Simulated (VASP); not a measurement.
# BeZn3Te4 (P1) in VASP: relaxation of cell and atoms with PBE

Aim: the relaxation of cell and atoms of BeZn3Te4 with PBE.

Program: VASP 6.6.1. These are calculated values, not measurements. Logs are shortened: lines on timing, memory, paths and dates and some standing lists are left out, and cuts for length are marked.

## Step 1: The cell of the first run

The typed cell holds 8 atoms: a = 6.101 Å, b = 6.041 Å, c = 6.051 Å, α = 91.05°, β = 89.05°, γ = 91.19°.

## Step 2: Relaxation of cell and atoms, PBE

Contents of INCAR:

```
PREC = Accurate
ENCUT = 600
EDIFF = 1E-7
ISMEAR = 0
SIGMA = 0.1
LREAL = F
LASPH = T
NELM = 100
ALGO = Normal
ISIF = 3
LWAVE = F
LCHARG = F
GGA = PE
IBRION = 2
NSW = 80
EDIFFG = -0.025
```

Contents of KPOINTS:

```
regular mesh
0
Gamma
  2 2 2
```

Contents of POSCAR:

```
BeZn3Te4
1.0
    6.1007641014     -0.0630666151      0.0501544242
   -0.0630666151      6.0399251968     -0.0548894790
    0.0501544242     -0.0548894790      6.0503789654
Be Zn Te
1 3 4
Direct
    0.0037716967      0.9855856981      0.9997268361
   -0.0013725855      0.4953122829      0.4980932180
    0.4818588123      0.0125163255      0.5124199601
    0.4850733047      0.5071533410      0.0060636185
    0.2218019798      0.2233067220      0.2535634921
    0.7671378078      0.7676840351      0.2422577010
    0.7687488872      0.2360287077      0.7520816118
    0.2729800972      0.7724128878      0.7357935624
```

Potentials or basis: VASP PAW PBE potentials, release 64 (Be, Zn, Te).

Launch:

```
> cat potpaw_PBE.64/Be/POTCAR potpaw_PBE.64/Zn/POTCAR potpaw_PBE.64/Te/POTCAR > POTCAR
> mpirun -np 1 vasp_std > vasp.out
```

OUTCAR:

```text
PREC = Accurate
   ENCUT = 600
   EDIFF = 1E-7
   ISMEAR = 0
   LREAL = F
   LASPH = T
   NELM = 100
   ISIF = 3
   GGA = PE
   IBRION = 2
   NSW = 80
   EDIFFG = -0.025

 ion  position               nearest neighbor table
   1  0.004  0.986  1.000-   6 2.43   5 2.47   8 2.61   7 2.61
   2  0.999  0.495  0.498-   5 2.58   7 2.59   6 2.71   8 2.75
   3  0.482  0.013  0.512-   8 2.34   5 2.61   7 2.63   6 2.80
   4  0.485  0.507  0.006-   8 2.68   6 2.71   5 2.77   7 2.82
   5  0.222  0.223  0.254-   1 2.47   2 2.58   3 2.61   4 2.77
   6  0.767  0.768  0.242-   1 2.43   2 2.71   4 2.71   3 2.80
   7  0.769  0.236  0.752-   2 2.59   1 2.61   3 2.63   4 2.82
   8  0.273  0.772  0.736-   3 2.34   1 2.61   4 2.68   2 2.75

  LATTYP: Found a triclinic cell.
 ALAT       =     6.0405038396
 B/A-ratio  =     1.4064529274
 C/A-ratio  =     1.0017104477
 COS(alpha) =     0.0010484826
 COS(beta)  =     0.0182432777
 COS(gamma) =     0.6960347788

  Lattice vectors:

 A1 = (  -0.0630666151,   6.0399251968,  -0.0548894790)
 A2 = (   6.0376974863,   5.9768585817,  -0.0047350548)
 A3 = (  -0.0501544242,   0.0548894790,  -6.0503789654)

Analysis of symmetry for initial positions (statically):
=====================================================================
 Subroutine PRICEL returns:
 Original cell was already a primitive cell.

 Routine SETGRP: Setting up the symmetry group for a
 triclinic supercell.

 Subroutine GETGRP returns: Found  1 space group operations
 (whereof  1 operations were pure point group operations)
 out of a pool of  2 trial point group operations.

The static configuration has the point symmetry C_1 .

Analysis of symmetry for dynamics (positions and initial velocities):
=====================================================================
 Subroutine PRICEL returns:
 Original cell was already a primitive cell.

 Routine SETGRP: Setting up the symmetry group for a
 triclinic supercell.

 Subroutine GETGRP returns: Found  1 space group operations
 (whereof  1 operations were pure point group operations)
 out of a pool of  2 trial point group operations.

The dynamic configuration has the point symmetry C_1 .

 Subroutine INISYM returns: Found  1 space group operations
 (whereof  1 operations are pure point group operations),
 and found     1 'primitive' translations

----------------------------------------------------------------------------------------

[... 90 lines left out ...]
   NSW    =     80    number of steps for IOM
   IBRION =      2    ionic relax: 0-MD 1-quasi-New 2-CG
   NFREE  =      1    steps in history (QN), initial steepest desc. (CG)
   ISIF   =      3    stress and relaxation
   ISYM   =      2    0-nonsym 1-usesym 2-fastsym
   POTIM  = 0.5000    time-step for ionic-motion
   TEBEG  =    0.0;   TEEND  =   0.0 temperature during run
   PSTRESS=    0.0 pullay stress
   NELECT =      62.0000    total number of electrons
   NUPDOWN=      -1.0000    fix difference up-down
   EMIN   =  10.00;   EMAX   =-10.00  energy-range for DOS
   EFERMI =   0.00;   METHOD = LEGACY
   ISMEAR =     0;   SIGMA  =   0.10  broadening in eV -4-tet -1-fermi 0-gaus
   EFERMI_NEDOS =   21; number of points for ismear=-14 and -15
   IALGO  =     38    algorithm
   IMIX   =      4    mixing-type and parameters
     AMIX     =   0.40;   BMIX     =  1.00
     AMIX_MAG =   1.60;   BMIX_MAG =  1.00
  volume/ion in A,a.u.               =      27.86       188.02
  Fermi-wavevector in a.u.,A,eV,Ry     =   1.068669  2.019491 15.538575  1.142053
  Thomas-Fermi vector in A             =   2.204324
   LORBIT       =      0    0 simple, 1 ext, 2 COOP (PROOUT), +10 PAW based schemes
   GGA     = PE    functional components
   LHFCALC =     F    Hartree Fock is set to
   AEXX    =    0.0000 exact exchange contribution
   IVDW    =     0    specifies the selected vdW correction
   LEPSILON=     F    determine dielectric tensor
   LRPA    =     F    only Hartree local field effects (RPA)
 conjugate gradient relaxation of ions
 non-spin polarized calculation
 Gauss-broadening in eV      SIGMA  =   0.10
  energy-cutoff  :      600.00
  volume of cell :      222.89
 maximum number of plane-waves:      7460
 NGX is ok and might be reduce to    50

--------------------------------------- Ionic step        1  -------------------------------------------

 number of electron      61.9999996 magnetization

 Free energy of the ion-electron system (eV)
  ---------------------------------------------------
  ext. energy  EPLUGINS =         0.00000000
  ---------------------------------------------------
  free energy    TOTEN  =       -22.04641779 eV

  energy without entropy =      -22.04641779  energy(sigma->0) =      -22.04641779

------------------------ aborting loop because EDIFF is reached ----------------------------------------

  FORCE on cell =-STRESS in cart. coord.  units (eV):
  Direction    XX          YY          ZZ          XY          YZ          ZX
  --------------------------------------------------------------------------------------
  -------------------------------------------------------------------------------------
  Total        0.9943554      2.0962842      1.6878354      2.7083954     -1.3947224     -1.9920501
  in kB        7.1476862     15.0686378     12.1326013     19.4686526    -10.0256284    -14.3193757
  external PRESSURE =      11.4496417 kB  Pullay stress =       0.0000000 kB
[... 107 lines left out ...]
  FREE ENERGIE OF THE ION-ELECTRON SYSTEM (eV)
  ---------------------------------------------------
  free  energy   TOTEN  =       -22.5418476751 eV

  energy  without entropy=      -22.5418476751  energy(sigma->0) =      -22.54184768

[... ionic steps 4 to 11 ...]

--------------------------------------- Ionic step       12  -------------------------------------------

 number of electron      61.9999999 magnetization

------------------------ aborting loop because EDIFF is reached ----------------------------------------
[... 79 lines left out ...]
--------------------------------------- Ionic step       14  -------------------------------------------

 number of electron      62.0000003 magnetization

 Free energy of the ion-electron system (eV)
  ---------------------------------------------------
  ext. energy  EPLUGINS =         0.00000000
  ---------------------------------------------------
  free energy    TOTEN  =       -22.71377925 eV

  energy without entropy =      -22.71377925  energy(sigma->0) =      -22.71377925

 E-fermi :   3.7635     XC(G=0):  -8.8025

 val. band max:        3.2614320453   @ k =   0.0000   0.0000   0.0000
 cond. band min:       4.8158405498   @ k =   0.0000   0.0000   0.0000
 fundamental gap:      1.5544085045
 Fermi energy:         3.7634528401

 k-point     1 :       0.0000    0.0000    0.0000
  band No.  band energies     occupation
      1      -8.3916      2.00000
      2      -7.1592      2.00000
      3      -7.1573      2.00000
      4      -7.1531      2.00000
      5      -3.5185      2.00000
      6      -3.5177      2.00000
[... 344 lines left out ...]
  FREE ENERGIE OF THE ION-ELECTRON SYSTEM (eV)
  ---------------------------------------------------
  free  energy   TOTEN  =       -22.7137792525 eV

  energy  without entropy=      -22.7137792525  energy(sigma->0) =      -22.71377925

 reached required accuracy - stopping structural energy minimisation
```

OSZICAR:

```text
N       E                     dE             d eps       ncg     rms          rms(c)
DAV:   1     0.426657220562E+03    0.42666E+03   -0.28610E+04   592   0.185E+03
DAV:   2     0.263462417400E+02   -0.40031E+03   -0.38898E+03   600   0.387E+02
DAV:   3    -0.209601699850E+02   -0.47306E+02   -0.45605E+02   690   0.127E+02
[... 163 lines left out ...]
DAV:   5    -0.227137804526E+02    0.68017E-05   -0.60533E-05   699   0.116E-01    0.240E-02
DAV:   6    -0.227137797600E+02    0.69269E-06   -0.15063E-05   726   0.759E-02    0.104E-02
DAV:   7    -0.227137794775E+02    0.28242E-06   -0.36761E-06   668   0.415E-02    0.270E-03
DAV:   8    -0.227137793190E+02    0.15852E-06   -0.91704E-07   678   0.972E-03    0.126E-03
DAV:   9    -0.227137792525E+02    0.66483E-07   -0.26218E-07   585   0.945E-03
  14 F= -.22713779E+02 E0= -.22713779E+02  d E =-.675798E-03
```

CONTCAR:

```text
BeZn3Te4
   1.00000000000000
     6.0669808025269933    0.0004064908909437   -0.0038569270034092
     0.0001047984804488    6.0653441034745761    0.0012750030667472
    -0.0051213332294926    0.0008542641665432    6.0641269333903098
  Be              Zn              Te
     1     3     4
Direct
     0.0002609821029538    0.9998769849736031    0.0001029175525991
     0.0000787345032979    0.4999524047110344    0.5002049691655881
     0.5009395389636276    0.0001147823627567    0.4998870088628710
     0.4990493672069713    0.4995589599564091    0.9999202394927411
     0.2375168805542084    0.2377689614780391    0.2385665374982607
     0.7620272689088455    0.7620701789839500    0.2375066605020384
     0.7621250723704461    0.2384019168860816    0.7619661692058117
     0.2380021555896389    0.7622558107481278    0.7618454977200900

  0.00000000E+00  0.00000000E+00  0.00000000E+00
  0.00000000E+00  0.00000000E+00  0.00000000E+00
  0.00000000E+00  0.00000000E+00  0.00000000E+00
  0.00000000E+00  0.00000000E+00  0.00000000E+00
  0.00000000E+00  0.00000000E+00  0.00000000E+00
  0.00000000E+00  0.00000000E+00  0.00000000E+00
  0.00000000E+00  0.00000000E+00  0.00000000E+00
  0.00000000E+00  0.00000000E+00  0.00000000E+00
```

Run time: 12 min. Hardware: 1 thread of AMD EPYC 7R13 (Zen 3), shared host; peak memory 0.37 GiB.

Results:

```
Free energy                           : -22.7138 eV
Relaxed volume                        : 27.89 Å³/atom
Relaxed cell                          : a = 6.067 Å, b = 6.065 Å, c = 6.064 Å, α = 89.98°, β = 90.08°, γ = 90.00°
Space group after relaxing (to 0.1 Å) : P-43m (No. 215)
Energy gained by relaxing             : 83.4 meV/atom
Ionic steps                           : 14
Pressure after relaxing               : 0.0 GPa
Largest force after relaxing          : 0.019 eV/Å
Band gap on the k mesh                : 1.55 eV
```

Forces on the atoms (eV/Å):
```
Be  -0.009  0.002 -0.006
Zn  -0.007  0.011 -0.007
Zn  -0.009 -0.009  0.002
Zn   0.010  0.002  0.006
Te   0.013  0.001 -0.014
Te  -0.001 -0.009  0.001
Te  -0.001 -0.007  0.018
Te   0.004  0.010  0.000
```

Step by step:
| step | energy change (eV) | largest force (eV/Å) | pressure (GPa) | volume (Å³) |
| --- | --- | --- | --- | --- |
| 1 | 0.0000 | 3.3055 | 1.14 | 222.89 |
| 2 | -0.4947 | 0.7306 | -0.99 | 229.26 |
| 3 | -0.4954 | 0.7107 | -1.04 | 229.59 |
| 4 | -0.6069 | 0.3979 | -0.16 | 224.23 |
| 5 | -0.6306 | 0.2524 | 0.59 | 220.54 |
| 6 | -0.6461 | 0.1612 | -0.03 | 223.37 |
| 7 | -0.6466 | 0.1419 | -0.16 | 224.04 |
| 8 | -0.6525 | 0.1170 | -0.09 | 223.70 |
| 9 | -0.6558 | 0.1057 | 0.02 | 223.19 |
| 10 | -0.6600 | 0.0871 | 0.03 | 223.17 |
| 11 | -0.6625 | 0.1154 | 0.05 | 223.13 |
| 12 | -0.6656 | 0.0655 | -0.02 | 223.45 |
| 13 | -0.6667 | 0.0452 | -0.09 | 223.80 |
| 14 | -0.6674 | 0.0195 | 0.04 | 223.15 |

Final structure:
```xyz
8
Lattice="6.0670 0.0004 -0.0039 0.0001 6.0653 0.0013 -0.0051 0.0009 6.0641" Properties=species:S:1:pos:R:3 pbc="T T T"
Be    0.0017    6.0646    0.0019
Zn   -0.0020    3.0328    3.0339
Zn    3.0366    0.0013    3.0294
Zn    3.0227    3.0311    6.0624
Te    1.4398    1.4425    1.4461
Te    4.6221    4.6227    1.4383
Te    4.6199    1.4470    4.6180
Te    1.4401    4.6241    4.6200
```

Levels at points of the mesh, in eV from the valence-band top:
| k point | band 28 | band 29 | band 30 | band 31 | band 32 | band 33 | band 34 | band 35 |
| --- | --- | --- | --- | --- | --- | --- | --- | --- |
| (0.00, 0.00, 0.00) | -2.02 | -0.01 | -0.01 | 0.00 | 1.55 | 2.02 | 2.03 | 2.39 |
| (0.50, 0.00, 0.00) | -1.44 | -1.44 | -1.07 | -1.07 | 2.63 | 2.75 | 3.55 | 3.64 |
| (0.00, 0.50, 0.00) | -1.44 | -1.43 | -1.08 | -1.06 | 2.63 | 2.75 | 3.55 | 3.63 |
| (0.50, 0.50, 0.00) | -1.09 | -1.09 | -0.98 | -0.57 | 2.72 | 3.42 | 3.43 | 3.60 |
| (0.00, 0.00, 0.50) | -1.44 | -1.44 | -1.07 | -1.07 | 2.63 | 2.75 | 3.55 | 3.63 |
| (0.50, 0.00, 0.50) | -1.09 | -1.09 | -0.97 | -0.56 | 2.72 | 3.42 | 3.44 | 3.60 |
| (0.00, 0.50, 0.50) | -1.09 | -1.09 | -0.97 | -0.56 | 2.72 | 3.43 | 3.43 | 3.60 |
| (0.50, 0.50, 0.50) | -0.76 | -0.75 | -0.67 | -0.67 | 1.74 | 1.75 | 1.76 | 2.47 |

Caveat: the k points lie up to 0.52 Å⁻¹ apart in the final cell; spin-orbit coupling is left out, which moves the levels of the heavy elements. A k mesh can miss the band edges.
